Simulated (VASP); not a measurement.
A run of VASP 6.6.1 is set up as follows.

INCAR

```
ALGO = Normal
EDIFF = 1E-6
ENCUT = 500
GGA = PE
GGA_COMPAT = F
ISIF = 2
ISMEAR = 0
LASPH = T
LCHARG = F
LREAL = F
LWAVE = F
NBANDS = 35
NELM = 120
PREC = Accurate
SIGMA = 0.01
```

Contents of KPOINTS:

```
k-points
0
Gamma
  10 10 3
```

POSCAR

```
WSe2
1.0
    3.2820020026      0.0000000000      0.0000000000
   -1.6410010013      2.8422971095      0.0000000000
    0.0000000000      0.0000000000     12.9600000000
W Se
2 4
Direct
    0.3333333333      0.6666666667      0.2500000000
    0.6666666667      0.3333333333      0.7500000000
    0.3333333333      0.6666666667      0.6199654631
    0.6666666667      0.3333333333      0.1199654631
    0.3333333333      0.6666666667      0.8800345369
    0.6666666667      0.3333333333      0.3800345369
```

Potentials or basis: VASP PAW PBE potentials, release 64 (W_sv, Se).

Command:

```sh
$ cat potpaw_PBE.64/W_sv/POTCAR potpaw_PBE.64/Se/POTCAR > POTCAR
$ mpirun -np 1 vasp_std > vasp.out
```

Problem. Predict the band gap on the k mesh.

Solution. 0.98 eV (least direct gap 1.81 eV).

Problem. What does it give for the pressure?

Solution. 3.7 GPa.

Problem. Predict the largest force.

Solution. 0.047 eV/Å.

Stress tensor (GPa, compression positive):
```
3.73 0.00 0.00
0.00 3.73 0.00
0.00 0.00 3.52
```

Caveat: the cell stands under pressure; spin-orbit coupling is left out, which moves the levels of the heavy elements; this functional lacks dispersion, which binds layers or chains, so the pressure and a relaxed spacing across them are unreliable. A k mesh can miss the band edges.

The PBE single point behind this (6 atoms in its input) took 71 s of wall time on one MPI rank of Intel Xeon (Emerald Rapids). The host was shared, so the time is rough.
